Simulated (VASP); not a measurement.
The system is TaAs.

```
Ta As
1.0
    -1.72181    1.72181    5.86794
     1.72181   -1.72181    5.86794
     1.72181    1.72181   -5.86794
Ta As
2 2
Cartesian
  0.0000 0.0000 5.8676
  1.7218 0.0000 2.9336
  0.0000 0.0000 0.9698
  0.0000 1.7218 3.9037
```

Base run:

| Item | Value |
| --- | --- |
| Program | VASP 6.6.1 |
| Functional | PBEsol |
| Potentials or basis | VASP PAW PBE potentials, release 64 (Ta_pv, As) |
| Cutoff | 520 eV |
| k mesh | 11 × 11 × 11 |
| Occupations | fermi-dirac, width 0.05 eV |
| Spin | no spin polarisation |
| Hubbard terms | Ta d U = 3.0 eV |

Its results: pressure 1.5 GPa; largest force 0.023 eV/Å.

Question: After a change of settings the same cell gave: pressure 4.9 GPa; largest force 0.024 eV/Å. Which change was it?
A. k mesh from 11 × 11 × 11 to 8 × 8 × 8; hubbard terms from Ta d U = 3.0 eV to none
B. functional from PBEsol to PBE; hubbard terms from Ta d U = 3.0 eV to none
C. hubbard terms from Ta d U = 3.0 eV to none
D. hubbard terms from Ta d U = 3.0 eV to Ta d U = 5.0 eV

Answer: D.

Caveats: the PAW data sets were made with another functional, which shifts forces and pressure a little; U without spin polarisation on a metal has little footing; the U is typed as a test and isn't derived for this compound.

Wall-clock times with 4 atoms in the input: PBEsol single point (2 runs), 2.6 to 2.7 min each; PBEsol+U single point (6 runs), 3 to 4.5 min each; PBE single point, 8.5 min. They ran on one MPI rank of various Intel Xeon processors. Launch command: `mpirun -np 1 vasp_std > vasp.out`. Each time covers all that its run computed. The hosts were shared with other jobs, which can slow a run.
